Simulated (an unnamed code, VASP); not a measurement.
CuCl: VASP beside the unnamed code

```
CELL_PARAMETERS angstrom
0.00000 2.67876 2.67876
2.67876 0.00000 2.67876
2.67876 2.67876 0.00000
ATOMIC_POSITIONS crystal
Cu 0.00000 0.00000 0.00000
Cl 0.25000 0.25000 0.25000
```

Alike in both runs: task single point; functional r2SCAN0; k mesh 6 × 6 × 6; no spin polarisation.

|  | VASP | unnamed code |
| --- | --- | --- |
| version | VASP 6.6.1 | unnamed code |
| potentials or method | VASP PAW PBE potentials, release 64 (Cu, Cl) | plane waves, PAW |
| plane-wave cutoff (eV) | 580 | 500 |
| occupations | gaussian, width 0.01 eV | fixed |
| valence electrons in the cell | 18 | 26 |

VASP gave:

| Property | Result |
| --- | --- |
| gap on the k mesh at the Fermi level (eV) | 3.34 |
| pressure (GPa) | 1.2 |

Q: What did the unnamed code give for the same quantities?

A: gap on the k mesh at the Fermi level (eV): 3.39; pressure (GPa): 1.4.

VASP's potentials were made for PBE, not for r2SCAN0. VASP's potentials hold 18 valence electrons a cell and the unnamed code's 26, so a difference there can come from the potentials and not from the codes. The unnamed code's warnings: stress exchange threshold loose, stress scf threshold loose.

Time and hardware:

- unnamed code: 29 s of wall time on 4 threads of an Arm Neoverse V2, started by `dft run input.yaml --threads 4 --pin off --max-ram 7372MiB --backend cpu --events-out ev --progress --plain --runs-dir out`.

Each time is that of a single run on a shared host, so it is rough. A time includes anything else that the run computed. The unnamed code was a development build. These times show the scale of the cost.
